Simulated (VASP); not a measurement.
# Al3C4 (P4/mmm) in VASP: single point with PBE

Aim: the single point of Al3C4 with PBE.

Program: VASP 6.6.1. These are calculated values, not measurements. Logs are shortened: lines on timing, memory, paths and dates and some standing lists are left out, and cuts for length are marked.

### 1 The cell of the first run

The structure is tetragonal, space group P4/mmm (No. 123). Conventional cell: a = 4.157 Å, b = 4.157 Å, c = 5.204 Å, α = 90.00°, β = 90.00°, γ = 90.00°. Al (site symmetry 4/mmm) has 8 C at 2.18 Å within 2.9 Å. Al (site symmetry mmm) has 2 C at 1.96 Å within 2.6 Å. C (site symmetry 2mm) has 1 C at 1.29 Å within 1.7 Å.

### 2 Single point, PBE

INCAR

```
SYSTEM = Al3C4
ALGO = Normal
EDIFF = 1E-6
ENCUT = 600
GGA = PE
GGA_COMPAT = .FALSE.
ISIF = 2
ISMEAR = 0
LASPH = .TRUE.
LCHARG = .FALSE.
LREAL = .FALSE.
LWAVE = .FALSE.
NBANDS = 22
NELM = 120
PREC = Accurate
SIGMA = 0.1
```

KPOINTS

```
k-points
0
G
  10 10 8
  0 0 0
```

POSCAR

```
Al3C4
1.0
    4.1574296296      0.0000000000      0.0000000000
    0.0000000000      4.1574296296      0.0000000000
    0.0000000000      0.0000000000      5.2044795180
Al C
3 4
Direct
    0.0000000000      0.0000000000      0.0000000000
    0.0000000000      0.5000000000      0.5000000000
    0.5000000000      0.0000000000      0.5000000000
    0.0000000000      0.5000000000      0.8762975345
    0.5000000000      0.0000000000      0.8762975345
    0.0000000000      0.5000000000      0.1237024655
    0.5000000000      0.0000000000      0.1237024655
```

Potentials or basis: VASP PAW PBE potentials, release 64 (Al, C).

Started as:

```
cat potpaw_PBE.64/Al/POTCAR potpaw_PBE.64/C/POTCAR > POTCAR
mpirun -np 1 vasp_std > vasp.out
```

OUTCAR:

```text
SYSTEM = Al3C4
   EDIFF = 1E-6
   ENCUT = 600
   GGA = PE
   ISIF = 2
   ISMEAR = 0
   LASPH = .TRUE.
   LREAL = .FALSE.
   NELM = 120
   PREC = Accurate

 ion  position               nearest neighbor table
   1  0.000  0.000  0.000-   4 2.18   5 2.18   6 2.18   7 2.18   4 2.18   6 2.18   5 2.18   7 2.18
                             2 3.33   2 3.33   3 3.33   2 3.33   3 3.33   2 3.33   3 3.33   3 3.33
   2  0.000  0.500  0.500-   4 1.96   6 1.96   3 2.94   3 2.94   3 2.94   3 2.94   1 3.33   1 3.33
                             1 3.33   1 3.33
   3  0.500  0.000  0.500-   5 1.96   7 1.96   2 2.94   2 2.94   2 2.94   2 2.94   1 3.33   1 3.33
                             1 3.33   1 3.33
   4  0.000  0.500  0.876-   6 1.29   2 1.96   1 2.18   1 2.18
   5  0.500  0.000  0.876-   7 1.29   3 1.96   1 2.18   1 2.18
   6  0.000  0.500  0.124-   4 1.29   2 1.96   1 2.18   1 2.18
   7  0.500  0.000  0.124-   5 1.29   3 1.96   1 2.18   1 2.18

  LATTYP: Found a simple tetragonal cell.
 ALAT       =     4.1574296296
 C/A-ratio  =     1.2518502973

  Lattice vectors:

 A1 = (   4.1574296296,   0.0000000000,   0.0000000000)
 A2 = (   0.0000000000,   4.1574296296,   0.0000000000)
 A3 = (   0.0000000000,   0.0000000000,   5.2044795180)

Analysis of symmetry for initial positions (statically):
=====================================================================
 Subroutine PRICEL returns:
 Original cell was already a primitive cell.

 Routine SETGRP: Setting up the symmetry group for a
 simple tetragonal supercell.

 Subroutine GETGRP returns: Found 16 space group operations
 (whereof 16 operations were pure point group operations)
 out of a pool of 16 trial point group operations.

The static configuration has the point symmetry D_4h.

Analysis of symmetry for dynamics (positions and initial velocities):
=====================================================================
 Subroutine PRICEL returns:
 Original cell was already a primitive cell.

 Routine SETGRP: Setting up the symmetry group for a
 simple tetragonal supercell.

 Subroutine GETGRP returns: Found 16 space group operations
 (whereof 16 operations were pure point group operations)
 out of a pool of 16 trial point group operations.

The dynamic configuration has the point symmetry D_4h.

 Subroutine INISYM returns: Found 16 space group operations
 (whereof 16 operations are pure point group operations),
 and found     1 'primitive' translations

[... 103 lines left out ...]
   NELM   =    120;   NELMIN=  2; NELMDL= -5     # of ELM steps
   EDIFF  = 0.1E-05   stopping-criterion for ELM
   LREAL  =      F    real-space projection
   EDIFFG = 0.1E-04   stopping-criterion for IOM
   NSW    =      0    number of steps for IOM
   IBRION =     -1    ionic relax: 0-MD 1-quasi-New 2-CG
   NFREE  =      0    steps in history (QN), initial steepest desc. (CG)
   ISIF   =      2    stress and relaxation
   ISYM   =      2    0-nonsym 1-usesym 2-fastsym
   POTIM  = 0.5000    time-step for ionic-motion
   TEBEG  =    0.0;   TEEND  =   0.0 temperature during run
   PSTRESS=    0.0 pullay stress
   NELECT =      25.0000    total number of electrons
   NUPDOWN=      -1.0000    fix difference up-down
   EMIN   =  10.00;   EMAX   =-10.00  energy-range for DOS
   EFERMI =   0.00;   METHOD = LEGACY
   ISMEAR =     0;   SIGMA  =   0.10  broadening in eV -4-tet -1-fermi 0-gaus
   EFERMI_NEDOS =   21; number of points for ismear=-14 and -15
   IALGO  =     38    algorithm
   IMIX   =      4    mixing-type and parameters
     AMIX     =   0.40;   BMIX     =  1.00
     AMIX_MAG =   1.60;   BMIX_MAG =  1.00
  volume/ion in A,a.u.               =      12.85        86.72
  Fermi-wavevector in a.u.,A,eV,Ry     =   1.068347  2.018884 15.529227  1.141366
  Thomas-Fermi vector in A             =   2.203993
   LORBIT       =      0    0 simple, 1 ext, 2 COOP (PROOUT), +10 PAW based schemes
   GGA     = PE    functional components
   LHFCALC =     F    Hartree Fock is set to
   AEXX    =    0.0000 exact exchange contribution
   IVDW    =     0    specifies the selected vdW correction
   LEPSILON=     F    determine dielectric tensor
   LRPA    =     F    only Hartree local field effects (RPA)
 non-spin polarized calculation
 Gauss-broadening in eV      SIGMA  =   0.10
  energy-cutoff  :      600.00
  volume of cell :       89.96
 maximum number of plane-waves:      3049
 NGX is ok and might be reduce to    36

 number of electron      24.9999999 magnetization

 Free energy of the ion-electron system (eV)
  ---------------------------------------------------
  ext. energy  EPLUGINS =         0.00000000
  ---------------------------------------------------
  free energy    TOTEN  =       -41.94761740 eV

  energy without entropy =      -41.93996859  energy(sigma->0) =      -41.94379299

 E-fermi :   5.7877     XC(G=0): -10.0447

 val. band max:        5.7703288598   @ k =   0.5000   0.1000   0.1250
 cond. band min:       5.7893563828   @ k =   0.1000   0.1000   0.1250
 fundamental gap:      0.0190275229
 Fermi energy:         5.7877178024

 k-point     1 :       0.0000    0.0000    0.0000
  band No.  band energies     occupation
      1     -10.8254      2.00000
      2      -8.7987      2.00000
      3      -3.2900      2.00000
      4      -2.7869      2.00000
      5      -1.0400      2.00000
      6      -1.0400      2.00000
[... 589 lines left out ...]
     21      12.1736      0.00000
     22      13.2741      0.00000

 [... further k-points ...]
[... 5 lines left out ...]
  --------------------------------------------------------------------------------------
  -------------------------------------------------------------------------------------
  Total       -0.0598814     -0.0598814      0.0314012      0.0000000     -0.0000000      0.0000000
  in kB       -1.0665349     -1.0665349      0.5592803      0.0000000     -0.0000000      0.0000000
  external PRESSURE =      -0.5245965 kB  Pullay stress =       0.0000000 kB

 VOLUME and BASIS-vectors are now :
 -----------------------------------------------------------------------------
  energy-cutoff  :      600.00
  volume of cell :       89.96
      direct lattice vectors                 reciprocal lattice vectors
     4.157429630  0.000000000  0.000000000     0.240533235  0.000000000  0.000000000
     0.000000000  4.157429630  0.000000000     0.000000000  0.240533235  0.000000000
     0.000000000  0.000000000  5.204479518     0.000000000  0.000000000  0.192142172

 POSITION                                       TOTAL-FORCE (eV/Angst)
 -----------------------------------------------------------------------------------
      0.00000      0.00000      0.00000         0.000000      0.000000     -0.000000
      0.00000      2.07871      2.60224         0.000000      0.000000     -0.000000
      2.07871      0.00000      2.60224         0.000000      0.000000     -0.000000
      0.00000      2.07871      4.56067        -0.000000      0.000000     -0.091589
      2.07871      0.00000      4.56067         0.000000      0.000000     -0.091589
      0.00000      2.07871      0.64381         0.000000      0.000000      0.091589
      2.07871      0.00000      0.64381         0.000000      0.000000      0.091589
 -----------------------------------------------------------------------------------
    total drift:                                0.000000      0.000000     -0.000000

  FREE ENERGIE OF THE ION-ELECTRON SYSTEM (eV)
  ---------------------------------------------------
  free  energy   TOTEN  =       -41.9476173974 eV

  energy  without entropy=      -41.9399685859  energy(sigma->0) =      -41.94379299
```

OSZICAR:

```text
N       E                     dE             d eps       ncg     rms          rms(c)
DAV:   1     0.736511059026E+02    0.73651E+02   -0.11297E+04  4620   0.105E+03
DAV:   2    -0.393295393804E+02   -0.11298E+03   -0.10776E+03  6072   0.189E+02
DAV:   3    -0.479019497395E+02   -0.85724E+01   -0.84850E+01  5940   0.500E+01
DAV:   4    -0.480366816603E+02   -0.13473E+00   -0.13457E+00  5784   0.737E+00
DAV:   5    -0.480393558984E+02   -0.26742E-02   -0.26738E-02  6206   0.101E+00    0.122E+01
DAV:   6    -0.421485200894E+02    0.58908E+01   -0.18611E+01  5390   0.189E+01    0.499E+00
DAV:   7    -0.419993086779E+02    0.14921E+00   -0.19761E+00  5544   0.699E+00    0.300E+00
DAV:   8    -0.419487333926E+02    0.50575E-01   -0.12935E-01  5774   0.171E+00    0.762E-01
DAV:   9    -0.419473233394E+02    0.14101E-02   -0.11722E-02  5690   0.632E-01    0.153E-01
DAV:  10    -0.419474799899E+02   -0.15665E-03   -0.14252E-03  5878   0.188E-01    0.878E-02
DAV:  11    -0.419476231444E+02   -0.14315E-03   -0.32312E-04  6190   0.988E-02    0.265E-02
DAV:  12    -0.419476155172E+02    0.76273E-05   -0.48138E-05  5960   0.359E-02    0.892E-03
DAV:  13    -0.419476174185E+02   -0.19014E-05   -0.10096E-05  5984   0.166E-02    0.385E-03
DAV:  14    -0.419476173974E+02    0.21105E-07   -0.30983E-07  3822   0.314E-03
   1 F= -.41947617E+02 E0= -.41943793E+02  d E =-.764881E-02
```

Run time: 2.2 min. Hardware: 1 thread of Intel Xeon 8481C, shared host; peak memory 0.35 GiB.

What came out:

- Free energy: -41.9476 eV
- Pressure: -0.1 GPa
- Largest force: 0.092 eV/Å
- Band gap on the k mesh: zero (an odd number of electrons rules out a gap without spin polarisation)

Forces in eV/Å, atoms in the order of the input:
```
Al   0.000  0.000  0.000
Al   0.000  0.000  0.000
Al   0.000  0.000  0.000
C    0.000  0.000 -0.092
C    0.000  0.000 -0.092
C    0.000  0.000  0.092
C    0.000  0.000  0.092
```

Caveat: an odd number of electrons without spin polarisation forces a metal; a magnetic or distorted state may lie lower.
